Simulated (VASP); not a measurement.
# TiO2 (C2/m) in VASP: notebook, part 2 of 2

VASP 6.6.1.

## (3) Single point, r2SCAN

The input, POSCAR:

```
TiO2
1.0
    6.1535771931     -1.8834685000      0.0000000000
    6.1535771931      1.8834685000      0.0000000000
   -1.9283261078      0.0000000000      6.3289668713
Ti O
4 8
Direct
    0.9000710000      0.9000710000      0.2896020000
    0.1952860000      0.1952860000      0.2837620000
    0.0999290000      0.0999290000      0.7103980000
    0.8047140000      0.8047140000      0.7162380000
    0.3619310000      0.3619310000      0.2933970000
    0.2634885000      0.2634885000      0.6525000000
    0.8671885000      0.8671885000      0.9952910000
    0.7365115000      0.7365115000      0.3475000000
    0.9416475000      0.9416475000      0.6300210000
    0.1328115000      0.1328115000      0.0047090000
    0.6380690000      0.6380690000      0.7066030000
    0.0583525000      0.0583525000      0.3699790000
```

The input, INCAR.step1:

```
  PREC = Accurate
  ENCUT = 520
  ISMEAR = -1
  SIGMA = 0.05
  LREAL = F
  LASPH = T
  NELM = 80
  NBANDS = 60
  GGA = PE
  ALGO = Normal
  EDIFF = 1E-4
  LWAVE = T
  LCHARG = F
  KPAR = 4
```

The input, INCAR.step2:

```
  PREC = Accurate
  ENCUT = 520
  EDIFF = 1E-7
  ISMEAR = -1
  SIGMA = 0.05
  LREAL = F
  LASPH = T
  NELM = 80
  ALGO = Normal
  ISIF = 2
  LWAVE = F
  LCHARG = T
  METAGGA = R2SCAN
  LMIXTAU = T
  LVHAR = T
  NBANDS = 60
  ISTART = 1
  KPAR = 4
```

The input, KPOINTS:

```
regular mesh
0
Gamma
  8 8 4
```

Potentials or basis: VASP PAW PBE potentials, release 64 (Ti_sv, O).

Launch:

```
$ cat potpaw_PBE.64/Ti_sv/POTCAR potpaw_PBE.64/O/POTCAR > POTCAR
$ cp INCAR.step1 INCAR
$ mpirun -np 4 vasp_std > vasp.out
$ cp INCAR.step2 INCAR
$ mpirun -np 4 vasp_std > vasp.out
```

OUTCAR:

```text
PREC = Accurate
   ENCUT = 520
   EDIFF = 1E-7
   ISMEAR = -1
   LREAL = F
   LASPH = T
   NELM = 80
   ISIF = 2
   METAGGA = R2SCAN
   ISTART = 1

 ion  position               nearest neighbor table
   1  0.900  0.900  0.290-  12 1.86   7 1.87   5 1.94   5 1.94   8 2.16   9 2.16
   2  0.195  0.195  0.284-  10 1.78  12 1.93   8 1.96   8 1.96   5 2.03   6 2.34
   3  0.100  0.100  0.710-   9 1.86  10 1.87  11 1.94  11 1.94   6 2.16  12 2.16
   4  0.805  0.805  0.716-   7 1.78   9 1.93   6 1.96   6 1.96  11 2.03   8 2.34
   5  0.362  0.362  0.293-   1 1.94   1 1.94   2 2.03
   6  0.263  0.263  0.653-   4 1.96   4 1.96   3 2.16   2 2.34
   7  0.867  0.867  0.995-   4 1.78   1 1.87
   8  0.737  0.737  0.347-   2 1.96   2 1.96   1 2.16   4 2.34
   9  0.942  0.942  0.630-   3 1.86   4 1.93   1 2.16
  10  0.133  0.133  0.005-   2 1.78   3 1.87
  11  0.638  0.638  0.707-   3 1.94   3 1.94   4 2.03
  12  0.058  0.058  0.370-   1 1.86   2 1.93   3 2.16

  LATTYP: Found a base centered monoclinic cell.
 ALAT       =    12.3071543862
 B/A-ratio  =     0.3060770087
 C/A-ratio  =     0.5375907333
 COS(beta)  =    -0.2914546970

  Lattice vectors:

 A1 = (   6.1535771931,  -1.8834685000,   0.0000000000)
 A2 = (   6.1535771931,   1.8834685000,   0.0000000000)
 A3 = (  -1.9283261078,   0.0000000000,   6.3289668713)

Analysis of symmetry for initial positions (statically):
=====================================================================
 Subroutine PRICEL returns:
 Original cell was already a primitive cell.

 Routine SETGRP: Setting up the symmetry group for a
 base centered monoclinic supercell.

 Subroutine GETGRP returns: Found  4 space group operations
 (whereof  4 operations were pure point group operations)
 out of a pool of  4 trial point group operations.

The static configuration has the point symmetry C_2h.

Analysis of symmetry for dynamics (positions and initial velocities):
=====================================================================
 Subroutine PRICEL returns:
 Original cell was already a primitive cell.

 Routine SETGRP: Setting up the symmetry group for a
 base centered monoclinic supercell.

 Subroutine GETGRP returns: Found  4 space group operations
 (whereof  4 operations were pure point group operations)
 out of a pool of  4 trial point group operations.

The dynamic configuration has the point symmetry C_2h.

 Subroutine INISYM returns: Found  4 space group operations
 (whereof  4 operations are pure point group operations),
 and found     1 'primitive' translations

----------------------------------------------------------------------------------------

                                     Primitive cell

  volume of cell :     146.7063

  direct lattice vectors                    reciprocal lattice vectors
     6.153577193 -1.883468500  0.000000000     0.081253551 -0.265467673  0.024756544
     6.153577193  1.883468500  0.000000000     0.081253551  0.265467673  0.024756544
    -1.928326108  0.000000000  6.328966871     0.000000000  0.000000000  0.158003671

  length of vectors
[... 83 lines left out ...]
 [... further k-points ...]
   k-points           NKPTS =     78   k-points in BZ     NKDIM =     78   number of bands    NBANDS=     60
   number of dos      NEDOS =    301   number of ions     NIONS =     12
   total plane-waves  NPLWV = 115200
   dimension x,y,z NGX =    48 NGY =   48 NGZ =   50
   dimension x,y,z NGXF=    96 NGYF=   96 NGZF=  100
   ions per type =               4   8
   NGX,Y,Z   is equivalent  to a cutoff of  12.40, 12.40, 12.56 a.u.
   NGXF,Y,Z  is equivalent  to a cutoff of  24.80, 24.80, 25.13 a.u.
 SYSTEM =  unknown system
   PREC   = accura    normal or accurate (medium, high low for compatibility)
   ISTART =      1    job   : 0-new  1-cont  2-samecut
   ICHARG =      0    charge: 1-file 2-atom 10-const
   ISPIN  =      1    spin polarized calculation?
   LNONCOLLINEAR =      F non collinear calculations
   LSORBIT =      F    spin-orbit coupling
   LASPH  =      T    aspherical Exc in radial PAW
   ENCUT  =  520.0 eV  38.22 Ry    6.18 a.u.  11.97 11.97 12.30*2*pi/ulx,y,z
   NELM   =     80;   NELMIN=  2; NELMDL=  0     # of ELM steps
   EDIFF  = 0.1E-06   stopping-criterion for ELM
   LREAL  =      F    real-space projection
   EDIFFG = 0.1E-05   stopping-criterion for IOM
   NSW    =      0    number of steps for IOM
   IBRION =     -1    ionic relax: 0-MD 1-quasi-New 2-CG
   NFREE  =      0    steps in history (QN), initial steepest desc. (CG)
   ISIF   =      2    stress and relaxation
   ISYM   =      2    0-nonsym 1-usesym 2-fastsym
   POTIM  = 0.5000    time-step for ionic-motion
   TEBEG  =    0.0;   TEEND  =   0.0 temperature during run
   PSTRESS=    0.0 pullay stress
   NELECT =      96.0000    total number of electrons
   NUPDOWN=      -1.0000    fix difference up-down
   EMIN   =  10.00;   EMAX   =-10.00  energy-range for DOS
   EFERMI =   0.00;   METHOD = LEGACY
   ISMEAR =    -1;   SIGMA  =   0.05  broadening in eV -4-tet -1-fermi 0-gaus
   EFERMI_NEDOS =   21; number of points for ismear=-14 and -15
   IALGO  =     38    algorithm
   IMIX   =      4    mixing-type and parameters
     AMIX     =   0.40;   BMIX     =  1.00
     AMIX_MAG =   1.60;   BMIX_MAG =  1.00
  volume/ion in A,a.u.               =      12.23        82.50
  Fermi-wavevector in a.u.,A,eV,Ry     =   1.421289  2.685846 27.484606  2.020062
  Thomas-Fermi vector in A             =   2.542114
   LORBIT       =      0    0 simple, 1 ext, 2 COOP (PROOUT), +10 PAW based schemes
   METAGGA = R2SCAN    functional components
   LHFCALC =     F    Hartree Fock is set to
   AEXX    =    0.0000 exact exchange contribution
   IVDW    =     0    specifies the selected vdW correction
   LEPSILON=     F    determine dielectric tensor
   LRPA    =     F    only Hartree local field effects (RPA)
 non-spin polarized calculation
  energy-cutoff  :      520.00
  volume of cell :      146.71
 maximum number of plane-waves:      3974
   NGX = 23   NGY = 23   NGZ = 25

 number of electron      96.0000007 magnetization

 Free energy of the ion-electron system (eV)
  ---------------------------------------------------
  ext. energy  EPLUGINS =         0.00000000
  ---------------------------------------------------
  free energy    TOTEN  =      -139.62141172 eV

  energy without entropy =     -139.62141172  energy(sigma->0) =     -139.62141172

 E-fermi :   3.3978     XC(G=0): -10.9660

 val. band max:        2.1552461684   @ k =  -0.2500   0.2500   0.5000
 cond. band min:       5.2883772885   @ k =   0.0000   0.0000   0.0000
 fundamental gap:      3.1331311201
 Fermi energy:         3.3977840453

 k-point     1 :       0.0000    0.0000    0.0000
  band No.  band energies     occupation
      1     -56.2406      2.00000
      2     -56.2289      2.00000
      3     -56.1413      2.00000
      4     -56.1352      2.00000
      5     -31.5926      2.00000
      6     -31.5422      2.00000
[... 1501 lines left out ...]
     59       7.1304      0.00000
     60       7.1672      0.00000

 [... further k-points ...]

------------------------ aborting loop because EDIFF is reached ----------------------------------------

  FORCE on cell =-STRESS in cart. coord.  units (eV):
  Direction    XX          YY          ZZ          XY          YZ          ZX
  --------------------------------------------------------------------------------------
  -------------------------------------------------------------------------------------
  Total       -4.1452836     -3.8620011     -4.5712668      0.0000000      0.0000000      0.0150167
  in kB      -45.2705739    -42.1768505    -49.9227287      0.0000000      0.0000000      0.1639970
  external PRESSURE =     -45.7900510 kB  Pullay stress =       0.0000000 kB

 VOLUME and BASIS-vectors are now :
 -----------------------------------------------------------------------------
  energy-cutoff  :      520.00
  volume of cell :      146.71
      direct lattice vectors                 reciprocal lattice vectors
     6.153577193 -1.883468500  0.000000000     0.081253551 -0.265467673  0.024756544
     6.153577193  1.883468500  0.000000000     0.081253551  0.265467673  0.024756544
    -1.928326108  0.000000000  6.328966871     0.000000000  0.000000000  0.158003671

 POSITION                                       TOTAL-FORCE (eV/Angst)
 -----------------------------------------------------------------------------------
     10.51887      0.00000      1.83288        -0.016812      0.000000     -0.057464
      1.85623      0.00000      1.79592        -0.029235      0.000000     -0.114650
     -0.14004      0.00000      4.49609         0.016812      0.000000      0.057464
      8.52260      0.00000      4.53305         0.029235      0.000000      0.114650
      3.88858      0.00000      1.85690        -0.111170      0.000000      0.010606
      1.98456      0.00000      4.12965        -0.073177      0.000000     -0.006570
      8.75338      0.00000      6.29916        -0.102643      0.000000     -0.029224
      8.39427      0.00000      2.19932         0.073177      0.000000      0.006570
     10.37412      0.00000      3.98738        -0.006858      0.000000     -0.066423
      1.62545      0.00000      0.02980         0.102643      0.000000      0.029224
      6.49025      0.00000      4.47207         0.111170      0.000000     -0.010606
      0.00471      0.00000      2.34158         0.006858      0.000000      0.066423
 -----------------------------------------------------------------------------------
    total drift:                               -0.000000     -0.000000      0.000000

  FREE ENERGIE OF THE ION-ELECTRON SYSTEM (eV)
  ---------------------------------------------------
  free  energy   TOTEN  =      -139.6214117185 eV

  energy  without entropy=     -139.6214117185  energy(sigma->0) =     -139.62141172
```

Wall time 39 min (4 MPI ranks of Oxide Virtual Turin-like, shared host); peak memory 0.7 GiB.

What came out:

```
Free energy            : -139.6214 eV
Pressure               : -4.6 GPa
Largest force          : 0.118 eV/Å
Band gap on the k mesh : 3.13 eV (least direct gap 3.32 eV)
```

Forces in eV/Å, atoms in the order of the input:
```
Ti  -0.017  0.000 -0.057
Ti  -0.029  0.000 -0.115
Ti   0.017  0.000  0.057
Ti   0.029  0.000  0.115
O   -0.111  0.000  0.011
O   -0.073  0.000 -0.007
O   -0.103  0.000 -0.029
O    0.073  0.000  0.007
O   -0.007  0.000 -0.066
O    0.103  0.000  0.029
O    0.111  0.000 -0.011
O    0.007  0.000  0.066
```

Stress tensor (GPa, compression positive):
```
-4.53  0.00  0.02
 0.00 -4.22  0.00
 0.02  0.00 -4.99
```

Caveat: the cell stands under tension; the PAW data sets were made with another functional, which shifts forces and pressure a little. A k mesh can miss the band edges.

## (4) Single point, PBEsol+D4

This run uses another cell than the first one, of 11.74 Å³/atom.

The input, INCAR:

```
SYSTEM = TiO2
PREC = Accurate
ENCUT = 600
EDIFF = 1E-6
ISMEAR = -1
SIGMA = 0.05
LREAL = .False.
LASPH = .True.
NELM = 120
ALGO = Normal
ISIF = 2
LWAVE = .False.
LCHARG = .True.
GGA = PS
IVDW = 13
LELF = .True.
LVHAR = .True.
NBANDS = 60
GGA_COMPAT = .False.
```

The input, KPOINTS:

```
Automatic mesh
0
Gamma
  8 8 4
  0 0 0
```

Changes to POSCAR since step 3:

```diff
@@ -2,5 +2,5 @@
 1.0
-    6.1535771931     -1.8834685000      0.0000000000
-    6.1535771931      1.8834685000      0.0000000000
-   -1.9283261078      0.0000000000      6.3289668713
+    6.0704105496     -1.8580131025      0.0000000000
+    6.0704105496      1.8580131025      0.0000000000
+   -1.9022644521      0.0000000000      6.2434298064
 Ti O
```

Launch:

```
$ cat potpaw_PBE.64/Ti_sv/POTCAR potpaw_PBE.64/O/POTCAR > POTCAR
$ mpirun -np 1 vasp_std > vasp.out
```

Wall time 44 min (1 thread of Oxide Virtual Turin-like, shared host); peak memory 0.75 GiB.

It converged, with:

- Free energy: -113.6726 eV
- Pressure: 0.1 GPa
- Largest force: 0.191 eV/Å
- Band gap on the k mesh: 2.84 eV (least direct gap 3.02 eV)
- Dispersion energy per atom: -0.104 eV

Forces in eV/Å, atoms in the order of the input:
```
Ti  -0.147  0.000  0.082
Ti   0.005  0.000  0.191
Ti   0.147  0.000 -0.082
Ti  -0.005  0.000 -0.191
O    0.018  0.000  0.008
O    0.017  0.000 -0.045
O    0.026  0.000  0.147
O   -0.017  0.000  0.045
O   -0.096  0.000 -0.049
O   -0.026  0.000 -0.147
O   -0.018  0.000 -0.008
O    0.096  0.000  0.049
```

Stress tensor (GPa, compression positive):
```
-0.02  0.00  0.22
 0.00 -0.08  0.00
 0.22  0.00  0.36
```

Levels at points of the mesh, in eV from the valence-band top:
```csv
k point,band 44,band 45,band 46,band 47,band 48,band 49,band 50,band 51,band 52,band 53
"(0.00, 0.00, 0.00)",-0.84,-0.77,-0.74,-0.34,-0.19,2.84,3.21,3.47,3.48,3.51
"(0.50, 0.00, 0.00)",-1.04,-0.89,-0.46,-0.22,-0.13,3.25,3.30,3.77,3.82,4.10
"(0.50, 0.50, 0.00)",-0.94,-0.90,-0.61,-0.39,-0.12,2.99,3.04,3.58,3.66,3.69
"(0.00, 0.00, 0.50)",-0.75,-0.72,-0.62,-0.62,-0.43,2.96,3.24,3.42,3.55,3.55
"(0.50, 0.00, 0.50)",-0.83,-0.68,-0.51,-0.10,-0.01,3.29,3.35,3.61,3.84,3.99
"(0.50, 0.50, 0.50)",-1.13,-0.87,-0.37,-0.23,-0.19,3.11,3.23,3.38,3.55,3.59
```

Caveat: the PAW data sets were made with another functional, which shifts forces and pressure a little.

## (5) Single point, r2SCAN

This run uses another cell than the first one, of 11.89 Å³/atom.

The input, POSCAR:

```
TiO2
1.0
    6.0942621275     -1.8665580894     -0.0044984335
    6.0942621275      1.8665580894     -0.0044984335
   -1.9143653903      0.0000000000      6.2748234672
Ti O
4 8
Direct
    0.8993895498      0.8993895498      0.2903793376
    0.1944891783      0.1944891783      0.2827184628
    0.1006104502      0.1006104502      0.7096206624
    0.8055108217      0.8055108217      0.7172815372
    0.3615386237      0.3615386237      0.2941652901
    0.2639677522      0.2639677522      0.6529708900
    0.8669615798      0.8669615798      0.9963067525
    0.7360322478      0.7360322478      0.3470291100
    0.9416789456      0.9416789456      0.6295383479
    0.1330384202      0.1330384202      0.0036932475
    0.6384613763      0.6384613763      0.7058347099
    0.0583210544      0.0583210544      0.3704616521
```

The input, INCAR.step1:

```
PREC = Accurate
ENCUT = 520
ISMEAR = -1
SIGMA = 0.05
LREAL = False
LASPH = True
NELM = 60
NBANDS = 60
GGA = PE
ALGO = Normal
EDIFF = 1E-4
LWAVE = True
LCHARG = False
KPAR = 4
```

The input, INCAR.step2:

```
PREC = Accurate
ENCUT = 520
EDIFF = 1E-6
ISMEAR = -1
SIGMA = 0.05
LREAL = False
LASPH = True
NELM = 60
ALGO = Normal
ISIF = 2
LWAVE = False
LCHARG = True
METAGGA = R2SCAN
LMIXTAU = True
LVHAR = True
NBANDS = 60
ISTART = 1
KPAR = 4
```

The input, KPOINTS:

```
Automatic mesh
0
Gamma
  8 8 4
```

Launch:

```
$ cat potpaw_PBE.64/Ti_sv/POTCAR potpaw_PBE.64/O/POTCAR > POTCAR
$ cp INCAR.step1 INCAR
$ mpirun -np 4 vasp_std > vasp.out
$ cp INCAR.step2 INCAR
$ mpirun -np 4 vasp_std > vasp.out
```

Run time: 33 min. Hardware: 4 MPI ranks of Oxide Virtual Turin-like, shared host; peak memory 0.69 GiB.

The run converged. Its results:

```
Free energy            : -139.6609 eV
Pressure               : 1.1 GPa
Largest force          : 0.153 eV/Å
Band gap on the k mesh : 3.23 eV (least direct gap 3.43 eV)
```

Forces in eV/Å, atoms in the order of the input:
```
Ti  -0.060  0.000  0.054
Ti   0.021  0.000  0.151
Ti   0.060  0.000 -0.054
Ti  -0.021  0.000 -0.151
O    0.012  0.000  0.000
O    0.004  0.000 -0.024
O    0.032  0.000  0.085
O   -0.004  0.000  0.024
O   -0.056  0.000 -0.031
O   -0.032  0.000 -0.085
O   -0.012  0.000  0.000
O    0.056  0.000  0.031
```

Stress tensor (GPa, compression positive):
```
1.09 0.00 0.11
0.00 1.15 0.00
0.11 0.00 1.21
```

Levels at points of the mesh, in eV from the valence-band top:
| k point | band 44 | band 45 | band 46 | band 47 | band 48 | band 49 | band 50 | band 51 | band 52 | band 53 |
| --- | --- | --- | --- | --- | --- | --- | --- | --- | --- | --- |
| (0.00, 0.00, 0.00) | -0.89 | -0.81 | -0.75 | -0.37 | -0.21 | 3.23 | 3.60 | 3.79 | 3.83 | 3.89 |
| (0.50, 0.00, 0.00) | -1.05 | -0.91 | -0.51 | -0.22 | -0.13 | 3.60 | 3.67 | 4.12 | 4.17 | 4.44 |
| (0.50, 0.50, 0.00) | -0.96 | -0.94 | -0.63 | -0.42 | -0.14 | 3.39 | 3.43 | 3.94 | 4.01 | 4.05 |
| (0.00, 0.00, 0.50) | -0.80 | -0.72 | -0.65 | -0.64 | -0.46 | 3.35 | 3.63 | 3.80 | 3.88 | 3.93 |
| (0.50, 0.00, 0.50) | -0.84 | -0.71 | -0.55 | -0.10 | -0.01 | 3.67 | 3.71 | 3.96 | 4.19 | 4.32 |
| (0.50, 0.50, 0.50) | -1.15 | -0.92 | -0.41 | -0.23 | -0.22 | 3.50 | 3.62 | 3.78 | 3.92 | 3.93 |

Caveat: the PAW data sets were made with another functional, which shifts forces and pressure a little. A k mesh can miss the band edges.

## (6) The runs side by side

| level | U | cell | cutoff (eV) | gap on the mesh (eV) | pressure (GPa) | largest force (eV/Å) |
| --- | --- | --- | --- | --- | --- | --- |
| PBEsol+U | Ti d U = 6.0 eV | a = 6.435, b = 6.435, c = 6.616 Å, angles 106.2, 106.2, 34.0°, 12 atoms, atomic positions A | 600 | 3.52 | 4.1 | 0.82 |
| r2SCAN | - | a = 6.435, b = 6.435, c = 6.616 Å, angles 106.2, 106.2, 34.0°, 12 atoms, atomic positions A | 520 | 3.13 | -4.6 | 0.12 |
| PBEsol+D4 | - | a = 6.348, b = 6.348, c = 6.527 Å, angles 106.2, 106.2, 34.0°, 12 atoms, atomic positions A | 600 | 2.84 | 0.1 | 0.19 |
| r2SCAN | - | a = 6.374, b = 6.374, c = 6.560 Å, angles 106.2, 106.2, 34.1°, 12 atoms, atomic positions B | 520 | 3.23 | 1.1 | 0.15 |

Alike in all rows: task single point; potentials or basis VASP PAW PBE potentials, release 64 (Ti_sv, O); no spin polarisation; k mesh 8 × 8 × 4; smearing fermi-dirac 0.05 eV.

Caveats: the PAW data sets were made with another functional, which shifts forces and pressure a little; the cell stands under pressure (at least some runs); the cell stands under tension (at least some runs).

Absolute energies hang on the potentials; compare differences alone.
